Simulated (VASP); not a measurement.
Runs of VASP 6.6.1 on GaP2. The structure is that of space group P6/mmm (No. 191), or close to it. The cells are those of the table. The cell was generated, and may not be a known phase.

```tsv
task	cell	k mesh	gap on the mesh (eV)	pressure (GPa)	relaxed volume (Å³/atom)
single point	a = 4.121, b = 4.121, c = 3.583 Å, angles 90.0, 90.0, 120.0°, 3 atoms	6 × 6 × 4	none	(a)	-
single point	a = 4.124, b = 4.124, c = 3.524 Å, angles 90.0, 90.0, 120.0°, 3 atoms	6 × 6 × 6	none	0.0	-
relaxation of cell and atoms	relaxed from a = 3.727, b = 3.727, c = 4.307 Å, angles 90.0, 90.0, 120.0°, 3 atoms	6 × 6 × 4	none	0.2	17.49
relaxation of cell and atoms	relaxed from a = 4.121, b = 4.121, c = 3.583 Å, angles 90.0, 90.0, 120.0°, 3 atoms	6 × 6 × 6	none	0.0	17.28
```

Alike in all rows: level PBE; potentials or basis VASP PAW PBE potentials, release 64 (Ga_d, P); no spin polarisation; cutoff (eV) 500; smearing gaussian 0.1 eV.

Problem. Estimate the missing entries.

Solution. (a) 0.1.

Caveats: some runs use coarse meshes; an odd number of electrons without spin polarisation forces a metal; a magnetic or distorted state may lie lower; a cell axis changed by over 15 % at a fixed basis, so the end point is rough (at least some runs).

A k mesh can miss the band edges, and the runs leave out spin-orbit coupling on Ga.

A gap of «none» marks levels without a gap at the run's occupations.

Wall times with 3 atoms in the input: PBE single point (2 runs), 15 to 21 s each; PBE cell relaxation (2 runs), 59 s to 3.5 min each. They ran on one MPI rank of Intel Xeon 8481C. Launch command: `mpirun -np 1 vasp_std > vasp.out`. This isn't a like-for-like benchmark. The hosts were shared, so the times are rough.
